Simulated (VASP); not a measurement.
# WS2 (w_h.pb) in VASP: single point with PBEsol+D3(BJ)

Aim: the single point of WS2 (w_h.pb) with PBEsol+D3(BJ).

All numbers are computed with VASP 6.6.1; they aren't measurements. Logs are shortened: lines on timing, memory, paths and dates and some standing lists are left out, and cuts for length are marked.

## (1) The cell of the first run

The cell holds a slab with vacuum, 3 atoms: a = 3.126 Å, b = 3.126 Å, c = 24.970 Å, α = 90.00°, β = 90.00°, γ = 120.00°.

## (2) Single point, PBEsol+D3(BJ)

INCAR

```
SYSTEM = WS2
ALGO     = Normal         ! electronic algorithm
DIPOL    = 0.5 0.5 0.644
EDIFF    = 1E-6           ! SCF threshold, eV
ENCUT    = 400            ! plane-wave cutoff, eV
GGA      = PS             ! functional
GGA_COMPAT= .FALSE.      
IDIPOL   = 3            
ISIF     = 2              ! what is computed and relaxed
ISMEAR   = 0              ! smearing method
IVDW     = 12             ! dispersion correction
LASPH    = .TRUE.         ! aspherical terms in the spheres
LCHARG   = .FALSE.        ! write CHGCAR
LDIPOL   = .TRUE.       
LREAL    = .FALSE.        ! projectors in reciprocal space
LWAVE    = .FALSE.        ! write WAVECAR
NBANDS   = 20             ! bands
NELM     = 120            ! most SCF steps
NELMDL   = -8           
PREC     = Accurate       ! precision mode
SIGMA    = 0.04           ! smearing width, eV
```

KPOINTS

```
k-points
0
G
  12 12 1
  0 0 0
```

POSCAR

```
WS2
1.0
    3.1257956439      0.0000000000      0.0000000000
   -1.5628978220      2.7070184347      0.0000000000
    0.0000000000      0.0000000000     24.9702770678
S W
2 1
Direct
    0.6666666667      0.3333333333      0.5796385699
    0.6666666667      0.3333333333      0.7068280321
    0.0000000000      1.0000000000      0.6441066438
```

Potentials or basis: VASP PAW PBE potentials, release 64 (S, W_sv).

On the command line:

```bash
> cat potpaw_PBE.64/S/POTCAR potpaw_PBE.64/W_sv/POTCAR > POTCAR
> mpirun -np 1 vasp_std > vasp.out
```

OUTCAR:

```text
SYSTEM = WS2
   EDIFF = 1E-6
   ENCUT = 400
   GGA = PS
   ISIF = 2
   ISMEAR = 0
   IVDW = 12
   LASPH = .TRUE.
   LREAL = .FALSE.
   NELM = 120
   NELMDL = -8
   PREC = Accurate
 IVDW          = 12

 ion  position               nearest neighbor table
   1  0.667  0.333  0.580-   3 2.42   3 2.42   3 2.42
   2  0.667  0.333  0.707-   3 2.39   3 2.39   3 2.39
   3  0.000  0.000  0.644-   2 2.39   2 2.39   2 2.39   1 2.42   1 2.42   1 2.42

  LATTYP: Found a hexagonal cell.
 ALAT       =     3.1257956439
 C/A-ratio  =     7.9884547528

  Lattice vectors:

 A1 = (   3.1257956439,   0.0000000000,   0.0000000000)
 A2 = (  -1.5628978220,   2.7070184347,   0.0000000000)
 A3 = (   0.0000000000,   0.0000000000,  24.9702770678)

Analysis of symmetry for initial positions (statically):
=====================================================================
 Subroutine PRICEL returns:
 Original cell was already a primitive cell.

 Routine SETGRP: Setting up the symmetry group for a
 hexagonal supercell.

 Subroutine GETGRP returns: Found  6 space group operations
 (whereof  6 operations were pure point group operations)
 out of a pool of 24 trial point group operations.

The static configuration has the point symmetry C_3v.

Analysis of symmetry for dynamics (positions and initial velocities):
=====================================================================
 Subroutine PRICEL returns:
 Original cell was already a primitive cell.

 Routine SETGRP: Setting up the symmetry group for a
 hexagonal supercell.

 Subroutine GETGRP returns: Found  6 space group operations
 (whereof  6 operations were pure point group operations)
 out of a pool of 24 trial point group operations.

The dynamic configuration has the point symmetry C_3v.

 Subroutine INISYM returns: Found  6 space group operations
 (whereof  6 operations are pure point group operations),
 and found     1 'primitive' translations

----------------------------------------------------------------------------------------

                                     Primitive cell

  volume of cell :     211.2882

  direct lattice vectors                    reciprocal lattice vectors
     3.125795644  0.000000000  0.000000000     0.319918547  0.184705059  0.000000000
    -1.562897822  2.707018435  0.000000000     0.000000000  0.369410118  0.000000000
     0.000000000  0.000000000 24.970277068     0.000000000  0.000000000  0.040047613

  length of vectors
     3.125795644  3.125795644 24.970277068     0.369410118  0.369410118  0.040047613

  position of ions in fractional coordinates (direct lattice)
     0.666666667  0.333333333  0.579638570
     0.666666667  0.333333333  0.706828032
     0.000000000  0.000000000  0.644106644

  ion indices of the primitive-cell ions
   primitive index   ion index
                 1           1
                 2           2
                 3           3

----------------------------------------------------------------------------------------

 KPOINTS: k-points

Automatic generation of k-mesh.
 Grid dimensions read from file:
 generate k-points for:   12   12    1

 Generating k-lattice:

  Cartesian coordinates                     Fractional coordinates (reciprocal lattice)
     0.026659879  0.015392088  0.000000000     0.083333333  0.000000000  0.000000000
     0.000000000  0.030784177  0.000000000     0.000000000  0.083333333  0.000000000
     0.000000000  0.000000000  0.040047613     0.000000000  0.000000000  1.000000000

  Length of vectors
     0.030784177  0.030784177  0.040047613

  Shift w.r.t. Gamma in fractional coordinates (k-lattice)
     0.000000000  0.000000000  0.000000000

 Subroutine IBZKPT returns following result:
 ===========================================

 Found     19 irreducible k-points:

 Following reciprocal coordinates:
            Coordinates               Weight
  0.000000  0.000000  0.000000      1.000000
  0.083333 -0.000000  0.000000      6.000000
  0.166667  0.000000  0.000000      6.000000
  0.250000 -0.000000  0.000000      6.000000
  0.333333  0.000000  0.000000      6.000000
  0.416667  0.000000  0.000000      6.000000
[... 11 lines left out ...]
  0.333333  0.250000  0.000000     12.000000
  0.333333  0.333333  0.000000      2.000000
   k-points           NKPTS =     19   k-points in BZ     NKDIM =     19   number of bands    NBANDS=     20
   number of dos      NEDOS =    301   number of ions     NIONS =      3
   total plane-waves  NPLWV =  67200
   dimension x,y,z NGX =    20 NGY =   20 NGZ =  168
   dimension x,y,z NGXF=    40 NGYF=   40 NGZF=  336
   ions per type =               2   1
   NGX,Y,Z   is equivalent  to a cutoff of  10.64, 10.64, 11.19 a.u.
   NGXF,Y,Z  is equivalent  to a cutoff of  21.27, 21.27, 22.37 a.u.
 SYSTEM =  WS2
   PREC   = accura    normal or accurate (medium, high low for compatibility)
   ISTART =      0    job   : 0-new  1-cont  2-samecut
   ICHARG =      2    charge: 1-file 2-atom 10-const
   ISPIN  =      1    spin polarized calculation?
   LNONCOLLINEAR =      F non collinear calculations
   LSORBIT =      F    spin-orbit coupling
   LASPH  =      T    aspherical Exc in radial PAW
   ENCUT  =  400.0 eV  29.40 Ry    5.42 a.u.   5.10  5.10 40.72*2*pi/ulx,y,z
   NELM   =    120;   NELMIN=  2; NELMDL= -8     # of ELM steps
   EDIFF  = 0.1E-05   stopping-criterion for ELM
   LREAL  =      F    real-space projection
   EDIFFG = 0.1E-04   stopping-criterion for IOM
   NSW    =      0    number of steps for IOM
   IBRION =     -1    ionic relax: 0-MD 1-quasi-New 2-CG
   NFREE  =      0    steps in history (QN), initial steepest desc. (CG)
   ISIF   =      2    stress and relaxation
   ISYM   =      2    0-nonsym 1-usesym 2-fastsym
   POTIM  = 0.5000    time-step for ionic-motion
   TEBEG  =    0.0;   TEEND  =   0.0 temperature during run
   PSTRESS=    0.0 pullay stress
   NELECT =      26.0000    total number of electrons
   NUPDOWN=      -1.0000    fix difference up-down
   EMIN   =  10.00;   EMAX   =-10.00  energy-range for DOS
   EFERMI =   0.00;   METHOD = LEGACY
   ISMEAR =     0;   SIGMA  =   0.04  broadening in eV -4-tet -1-fermi 0-gaus
   EFERMI_NEDOS =   21; number of points for ismear=-14 and -15
   IALGO  =     38    algorithm
   IMIX   =      4    mixing-type and parameters
     AMIX     =   0.40;   BMIX     =  1.00
     AMIX_MAG =   1.60;   BMIX_MAG =  1.00
  volume/ion in A,a.u.               =      70.43       475.28
  Fermi-wavevector in a.u.,A,eV,Ry     =   0.814281  1.538768  9.021388  0.663053
  Thomas-Fermi vector in A             =   1.924159
   LORBIT       =      0    0 simple, 1 ext, 2 COOP (PROOUT), +10 PAW based schemes
   GGA     = PS    functional components
   LHFCALC =     F    Hartree Fock is set to
   AEXX    =    0.0000 exact exchange contribution
   IVDW    =    12    specifies the selected vdW correction
   LEPSILON=     F    determine dielectric tensor
   LRPA    =     F    only Hartree local field effects (RPA)
 non-spin polarized calculation
 Gauss-broadening in eV      SIGMA  =   0.04
  energy-cutoff  :      400.00
  volume of cell :      211.29
 maximum number of plane-waves:      3873
   NGX = 11   NGY = 11   NGZ = 81

 dipolmoment           0.000000      0.000000     -0.001271 electrons x Angstroem

 number of electron      26.0000008 magnetization

 dipolmoment           0.000000      0.000000      0.001076 electrons x Angstroem

 Free energy of the ion-electron system (eV)
  ---------------------------------------------------
  ext. energy  EPLUGINS =         0.00000000
  ---------------------------------------------------
  free energy    TOTEN  =       -25.23206367 eV

  energy without entropy =      -25.23206367  energy(sigma->0) =      -25.23206367

 E-fermi :  -2.1021     XC(G=0):  -3.1734

 val. band max:       -2.5324909705   @ k =   0.3333   0.3333   0.0000
 cond. band min:      -0.6084794245   @ k =   0.1667   0.1667   0.0000
 fundamental gap:      1.9240115461
 Fermi energy:        -2.1021260157

 k-point     1 :       0.0000    0.0000    0.0000
  band No.  band energies     occupation
      1     -76.4408      2.00000
      2     -40.7278      2.00000
      3     -40.5055      2.00000
      4     -40.5055      2.00000
      5     -17.4436      2.00000
      6     -15.8118      2.00000
[... 12 lines left out ...]
     19       2.8384      0.00000
     20       3.1373      0.00000

 k-point     2 :       0.0833   -0.0000    0.0000
  band No.  band energies     occupation
      1     -76.4393      2.00000
      2     -40.7228      2.00000
      3     -40.5332      2.00000
      4     -40.5119      2.00000
      5     -17.3204      2.00000
      6     -15.7635      2.00000
[... 12 lines left out ...]
     19       2.9831      0.00000
     20       3.3906      0.00000

 k-point     3 :       0.1667    0.0000    0.0000
  band No.  band energies     occupation
      1     -76.4353      2.00000
      2     -40.7091      2.00000
      3     -40.6083      2.00000
      4     -40.5294      2.00000
      5     -16.9686      2.00000
      6     -15.6259      2.00000
[... 12 lines left out ...]
     19       3.4014      0.00000
     20       3.8567      0.00000

 k-point     4 :       0.2500   -0.0000    0.0000
  band No.  band energies     occupation
      1     -76.4299      2.00000
      2     -40.7094      2.00000
      3     -40.6903      2.00000
      4     -40.5531      2.00000
      5     -16.4432      2.00000
      6     -15.4221      2.00000
[... 314 lines left out ...]
 k-point    18 :       0.3333    0.2500    0.0000
  band No.  band energies     occupation
      1     -76.4170      2.00000
      2     -40.8372      2.00000
      3     -40.7175      2.00000
      4     -40.6459      2.00000
      5     -14.8904      2.00000
      6     -14.7612      2.00000
[... 12 lines left out ...]
     19       5.3009      0.00000
     20       6.6448      0.00000

 k-point    19 :       0.3333    0.3333    0.0000
  band No.  band energies     occupation
      1     -76.4162      2.00000
      2     -40.8045      2.00000
      3     -40.7671      2.00000
      4     -40.6433      2.00000
      5     -14.8062      2.00000
      6     -14.6891      2.00000
[... 12 lines left out ...]
     19       4.7222      0.00000
     20       6.8246      0.00000

------------------------ aborting loop because EDIFF is reached ----------------------------------------

 vacuum level on the upper side and lower side of the slab       (xc-potential included)         0.003        -0.020

 Edisp (eV)   -0.75415

 E8    (eV) :    -0.5083

  FORCE on cell =-STRESS in cart. coord.  units (eV):
  Direction    XX          YY          ZZ          XY          YZ          ZX
  --------------------------------------------------------------------------------------
  -------------------------------------------------------------------------------------
  Total      -0.39134    -0.39134    -0.99320     0.00000     0.00000     0.00000
  in kB      -2.96749    -2.96749    -7.53131     0.00000     0.00000     0.00000
  external pressure =       -4.49 kB  Pullay stress =        0.00 kB

 VOLUME and BASIS-vectors are now :
 -----------------------------------------------------------------------------
  energy-cutoff  :      400.00
  volume of cell :      211.29
      direct lattice vectors                 reciprocal lattice vectors
     3.125795644  0.000000000  0.000000000     0.319918547  0.184705059  0.000000000
    -1.562897822  2.707018435  0.000000000     0.000000000  0.369410118  0.000000000
     0.000000000  0.000000000 24.970277068     0.000000000  0.000000000  0.040047613

 POSITION                                       TOTAL-FORCE (eV/Angst)
 -----------------------------------------------------------------------------------
      1.56290      0.90234     14.47374         0.000000      0.000000      0.658522
      1.56290      0.90234     17.64969        -0.000000      0.000000      0.060565
      0.00000      0.00000     16.08352         0.000000     -0.000000     -0.719087
 -----------------------------------------------------------------------------------
    total drift:                                0.000000     -0.000000      0.000398

  FREE ENERGIE OF THE ION-ELECTRON SYSTEM (eV)
  ---------------------------------------------------
  free  energy   TOTEN  =       -25.9862122625 eV

  energy  without entropy=      -25.9862122625  energy(sigma->0) =      -25.98621226

 vacuum level on the upper side and lower side of the slab         3.129         3.105
```

Run time: 2.2 min. Hardware: 1 thread of Intel Xeon 8259CL, shared host; peak memory 0.26 GiB.

What came out:

- Free energy: -25.9862 eV
- Largest force: 0.719 eV/Å
- Band gap on the k mesh: 1.92 eV, indirect (least direct gap 2.07 eV)
- Dispersion energy per atom: -0.251 eV

Forces on the atoms (eV/Å):
```
S    0.000  0.000  0.659
S    0.000  0.000  0.061
W    0.000  0.000 -0.719
```

Caveat: the PAW data sets were made with another functional, which shifts forces and pressure a little; spin-orbit coupling is left out, which moves the levels of the heavy elements.
